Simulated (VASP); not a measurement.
# GaGeTe in VASP: single point with PBE

Aim: the single point of GaGeTe with PBE.

Program: VASP 6.6.1. These are calculated values, not measurements. Logs are shortened: lines on timing, memory, paths and dates and some standing lists are left out, and cuts for length are marked.

**1. The cell of the first run**

The cell holds a slab with vacuum, 6 atoms: a = 4.072 Å, b = 4.072 Å, c = 21.185 Å, α = 90.00°, β = 90.00°, γ = 120.00°.

**2. Single point, PBE**

Contents of INCAR:

```
SYSTEM = GaGeTe
PREC = Accurate
ENCUT = 410
EDIFF = 1E-6
ISMEAR = 0
SIGMA = 0.05
LREAL = .False.
LASPH = .True.
NELM = 120
ALGO = Normal
ISIF = 2
LWAVE = .False.
LCHARG = .False.
GGA = PE
NBANDS = 42
GGA_COMPAT = .False.
NELMDL = -8
```

Contents of KPOINTS:

```
Automatic mesh
0
Gamma
  18 18 1
  0 0 0
```

Contents of POSCAR:

```
GaGeTe
1.0
    4.0721650900      0.0000000000      0.0000000000
   -2.0360825500      3.5265984200      0.0000000000
    0.0000000000      0.0000000000     21.1850484900
Ga Ge Te
2 2 2
Direct
    0.3333333300      0.6666666700      0.3661408500
    0.6666666700      0.3333333300      0.6338591500
    0.3333333300      0.6666666700      0.4811359400
    0.6666666700      0.3333333300      0.5188640600
    0.0000000000      0.0000000000      0.6931798400
    0.0000000000      0.0000000000      0.3068201600
```

Potentials or basis: VASP PAW PBE potentials, release 64 (Ga_d, Ge_d, Te).

On the command line:

```bash
$ cat potpaw_PBE.64/Ga_d/POTCAR potpaw_PBE.64/Ge_d/POTCAR potpaw_PBE.64/Te/POTCAR > POTCAR
$ mpirun -np 1 vasp_std > vasp.out
```

OUTCAR:

```text
SYSTEM = GaGeTe
   PREC = Accurate
   ENCUT = 410
   EDIFF = 1E-6
   ISMEAR = 0
   LREAL = .False.
   LASPH = .True.
   NELM = 120
   ISIF = 2
   GGA = PE
   NELMDL = -8

 ion  position               nearest neighbor table
   1  0.333  0.667  0.366-   3 2.44   6 2.67   6 2.67   6 2.67
   2  0.667  0.333  0.634-   4 2.44   5 2.67   5 2.67   5 2.67
   3  0.333  0.667  0.481-   1 2.44   4 2.48   4 2.48   4 2.48
   4  0.667  0.333  0.519-   2 2.44   3 2.48   3 2.48   3 2.48
   5  0.000  0.000  0.693-   2 2.67   2 2.67   2 2.67
   6  0.000  0.000  0.307-   1 2.67   1 2.67   1 2.67

  LATTYP: Found a hexagonal cell.
 ALAT       =     4.0721650900
 C/A-ratio  =     5.2024041319

  Lattice vectors:

 A1 = (   4.0721650900,   0.0000000000,   0.0000000000)
 A2 = (  -2.0360825500,   3.5265984200,   0.0000000000)
 A3 = (   0.0000000000,   0.0000000000,  21.1850484900)

Analysis of symmetry for initial positions (statically):
=====================================================================
 Subroutine PRICEL returns:
 Original cell was already a primitive cell.

 Routine SETGRP: Setting up the symmetry group for a
 hexagonal supercell.

 Subroutine GETGRP returns: Found 12 space group operations
 (whereof 12 operations were pure point group operations)
 out of a pool of 24 trial point group operations.

The static configuration has the point symmetry D_3d.

Analysis of symmetry for dynamics (positions and initial velocities):
=====================================================================
 Subroutine PRICEL returns:
 Original cell was already a primitive cell.

 Routine SETGRP: Setting up the symmetry group for a
 hexagonal supercell.

 Subroutine GETGRP returns: Found 12 space group operations
 (whereof 12 operations were pure point group operations)
 out of a pool of 24 trial point group operations.

The dynamic configuration has the point symmetry D_3d.

 Subroutine INISYM returns: Found 12 space group operations
 (whereof 12 operations are pure point group operations),
 and found     1 'primitive' translations

----------------------------------------------------------------------------------------

                                     Primitive cell
[... 98 lines left out ...]
   NELM   =    120;   NELMIN=  2; NELMDL= -8     # of ELM steps
   EDIFF  = 0.1E-05   stopping-criterion for ELM
   LREAL  =      F    real-space projection
   EDIFFG = 0.1E-04   stopping-criterion for IOM
   NSW    =      0    number of steps for IOM
   IBRION =     -1    ionic relax: 0-MD 1-quasi-New 2-CG
   NFREE  =      0    steps in history (QN), initial steepest desc. (CG)
   ISIF   =      2    stress and relaxation
   ISYM   =      2    0-nonsym 1-usesym 2-fastsym
   POTIM  = 0.5000    time-step for ionic-motion
   TEBEG  =    0.0;   TEEND  =   0.0 temperature during run
   PSTRESS=    0.0 pullay stress
   NELECT =      66.0000    total number of electrons
   NUPDOWN=      -1.0000    fix difference up-down
   EMIN   =  10.00;   EMAX   =-10.00  energy-range for DOS
   EFERMI =   0.00;   METHOD = LEGACY
   ISMEAR =     0;   SIGMA  =   0.05  broadening in eV -4-tet -1-fermi 0-gaus
   EFERMI_NEDOS =   21; number of points for ismear=-14 and -15
   IALGO  =     38    algorithm
   IMIX   =      4    mixing-type and parameters
     AMIX     =   0.40;   BMIX     =  1.00
     AMIX_MAG =   1.60;   BMIX_MAG =  1.00
  volume/ion in A,a.u.               =      50.71       342.18
  Fermi-wavevector in a.u.,A,eV,Ry     =   0.983677  1.858880 13.165276  0.967620
  Thomas-Fermi vector in A             =   2.114853
   LORBIT       =      0    0 simple, 1 ext, 2 COOP (PROOUT), +10 PAW based schemes
   GGA     = PE    functional components
   LHFCALC =     F    Hartree Fock is set to
   AEXX    =    0.0000 exact exchange contribution
   IVDW    =     0    specifies the selected vdW correction
   LEPSILON=     F    determine dielectric tensor
   LRPA    =     F    only Hartree local field effects (RPA)
 non-spin polarized calculation
 Gauss-broadening in eV      SIGMA  =   0.05
  energy-cutoff  :      410.00
  volume of cell :      304.24
 maximum number of plane-waves:      5769
 NGX is ok and might be reduce to    28
   NGX = 13   NGY = 13   NGZ = 69

 number of electron      66.0000045 magnetization

 Free energy of the ion-electron system (eV)
  ---------------------------------------------------
  ext. energy  EPLUGINS =         0.00000000
  ---------------------------------------------------
  free energy    TOTEN  =       -22.55523368 eV

  energy without entropy =      -22.55523368  energy(sigma->0) =      -22.55523368

 E-fermi :   0.3279     XC(G=0):  -5.5039

 val. band max:        0.0320193152   @ k =   0.0556   0.0556   0.0000
 cond. band min:       0.9080828289   @ k =   0.0000   0.0000   0.0000
 fundamental gap:      0.8760635137
 Fermi energy:         0.3279381857

 k-point     1 :       0.0000    0.0000    0.0000
  band No.  band energies     occupation
      1     -24.1002      2.00000
      2     -24.1002      2.00000
      3     -24.0371      2.00000
      4     -24.0371      2.00000
      5     -23.9900      2.00000
      6     -23.9636      2.00000
[... 1069 lines left out ...]
     41       5.5518      0.00000
     42       5.9485      0.00000

 [... further k-points ...]

------------------------ aborting loop because EDIFF is reached ----------------------------------------

  FORCE on cell =-STRESS in cart. coord.  units (eV):
  Direction    XX          YY          ZZ          XY          YZ          ZX
  --------------------------------------------------------------------------------------
  -------------------------------------------------------------------------------------
  Total        1.6399123      1.6399123      1.7290389     -0.0000000      0.0000000     -0.0000000
  in kB        8.6361538      8.6361538      9.1055149     -0.0000000      0.0000000     -0.0000000
  external PRESSURE =       8.7926075 kB  Pullay stress =       0.0000000 kB

 VOLUME and BASIS-vectors are now :
 -----------------------------------------------------------------------------
  energy-cutoff  :      410.00
  volume of cell :      304.24
      direct lattice vectors                 reciprocal lattice vectors
     4.072165090  0.000000000  0.000000000     0.245569612  0.141779682  0.000000000
    -2.036082550  3.526598420  0.000000000     0.000000000  0.283559363  0.000000000
     0.000000000  0.000000000 21.185048490     0.000000000  0.000000000  0.047203102

 POSITION                                       TOTAL-FORCE (eV/Angst)
 -----------------------------------------------------------------------------------
     -0.00000      2.35107      7.75671        -0.000000     -0.000000      0.027446
      2.03608      1.17553     13.42834        -0.000000      0.000000     -0.027446
     -0.00000      2.35107     10.19289         0.000000     -0.000000      0.035847
      2.03608      1.17553     10.99216         0.000000      0.000000     -0.035847
      0.00000      0.00000     14.68505        -0.000000      0.000000      0.260468
      0.00000      0.00000      6.50000        -0.000000      0.000000     -0.260468
 -----------------------------------------------------------------------------------
    total drift:                                0.000000      0.000000      0.000000

  FREE ENERGIE OF THE ION-ELECTRON SYSTEM (eV)
  ---------------------------------------------------
  free  energy   TOTEN  =       -22.5552336829 eV

  energy  without entropy=      -22.5552336829  energy(sigma->0) =      -22.55523368
```

OSZICAR:

```text
N       E                     dE             d eps       ncg     rms          rms(c)
DAV:   1     0.531172803972E+03    0.53117E+03   -0.28346E+04  3818   0.195E+03
DAV:   2     0.644383661726E+02   -0.46673E+03   -0.44754E+03  3510   0.552E+02
DAV:   3    -0.173511143652E+02   -0.81789E+02   -0.80907E+02  4004   0.170E+02
[... 16 lines left out ...]
DAV:  20    -0.225552118658E+02   -0.26876E-04   -0.11785E-06  2480   0.929E-03    0.245E-03
DAV:  21    -0.225552213933E+02   -0.95275E-05   -0.25337E-07  2488   0.364E-03    0.116E-03
DAV:  22    -0.225552311351E+02   -0.97418E-05   -0.32271E-07  2208   0.187E-03    0.320E-04
DAV:  23    -0.225552332411E+02   -0.21060E-05   -0.88083E-08  2448   0.117E-03    0.257E-04
DAV:  24    -0.225552336829E+02   -0.44181E-06   -0.34159E-08  2306   0.780E-04
   1 F= -.22555234E+02 E0= -.22555234E+02  d E =-.334466E-18
```

stdout:

```text
POSCAR found type information on POSCAR GaGeTe
 POSCAR found :  3 types and       6 ions
 scaLAPACK will be used
 LDA part: xc-table for (Slater+PW92), standard interpolation
 POSCAR, INCAR and KPOINTS ok, starting setup
 FFT: planning ... GRIDC
 FFT: planning ... GRID_SOFT
 FFT: planning ... GRID
 WAVECAR not read
 entering main loop
```

Run time: 11 min. Hardware: 1 thread of Oxide Virtual Turin-like, shared host; peak memory 0.48 GiB.

What came out:

```
Free energy            : -22.5552 eV
Largest force          : 0.260 eV/Å
Band gap on the k mesh : 0.88 eV (least direct gap 0.95 eV)
```

Forces in eV/Å, atoms in the order of the input:
```
Ga   0.000  0.000  0.027
Ga   0.000  0.000 -0.027
Ge   0.000  0.000  0.036
Ge   0.000  0.000 -0.036
Te   0.000  0.000  0.260
Te   0.000  0.000 -0.260
```

Caveat: there is no dipole correction, which matters where the two faces differ; spin-orbit coupling is left out, which moves the levels of the heavy elements.
